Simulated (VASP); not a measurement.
## RbCl: elastic constants with PBEsol

RbCl:

```
Rb Cl
1.0
     0.00000    3.10220    3.10220
     3.10220    0.00000    3.10220
     3.10220    3.10220    0.00000
Rb Cl
1 1
Direct
  0.00000 0.00000 0.00000
  0.50000 0.50000 0.50000
```

```json
{"Program": "VASP 6.6.1", "Task": "elastic constants", "Functional": "PBEsol", "Potentials or basis": "VASP PAW PBE potentials, release 64 (Rb_sv, Cl)", "Cutoff": "500 eV", "k mesh": "6 × 6 × 6", "Occupations": "gaussian, width 0.01 eV", "Spin": "no spin polarisation", "Dipole correction": "no", "Ions in elastic constants": "relaxed", "Further INCAR settings": "ALGO = Normal; EDIFF = 1e-08; IBRION = 6; POTIM = 0.015; NSW = 1; ISIF = 3"}
```

```
Elastic constants C11, C12, C44                         : 87, 10, 2 GPa
Voigt bulk modulus                                      : 36 GPa
Highest phonon frequency at Γ, LO-TO splitting left out : 163 cm⁻¹
```

Phonon frequencies in cm⁻¹ (negative: imaginary):
| q point | frequencies |
| --- | --- |
| (0.000, 0.000, 0.000) | 0 0 0 163 163 163 |

Elastic tensor in Voigt notation (GPa, in the Cartesian axes of the cell as first typed):
```
87 10 10  0  0  0
10 87 10  0  0  0
10 10 87  0  0  0
 0  0  0  2  0  0
 0  0  0  0  2  0
 0  0  0  0  0  2
```

Clamped-ion elastic tensor (GPa):
```
87 10 10  0  0  0
10 87 10  0  0  0
10 10 87  0  0  0
 0  0  0  2  0  0
 0  0  0  0  2  0
 0  0  0  0  0  2
```

Wall time 5.7 min on 1 thread of Intel Xeon 8259CL (shared host), peak memory 0.24 GiB.

Note on the elastic constants: the cell is under a pressure of 4.0 GPa, the mean of the first three numbers on the first "in kB" line of OUTCAR. By convention, VASP's IBRION = 6 tables give the curvature of the energy in logarithmic strain, while the moduli and stability follow from the slopes of stress against strain. In a stressed cell the two differ by the pressure in the nine constants of the upper-left block (C11, C12, …, C33). So 4.0 GPa was added to those nine, and the others, such as C44, are unchanged. That makes C11 87 GPa in place of 83, and the Voigt bulk modulus 36 GPa in place of 32.

Caveat: the cell is under stress, which shifts elastic constants; the PAW data sets were made with another functional, which shifts forces and pressure a little.
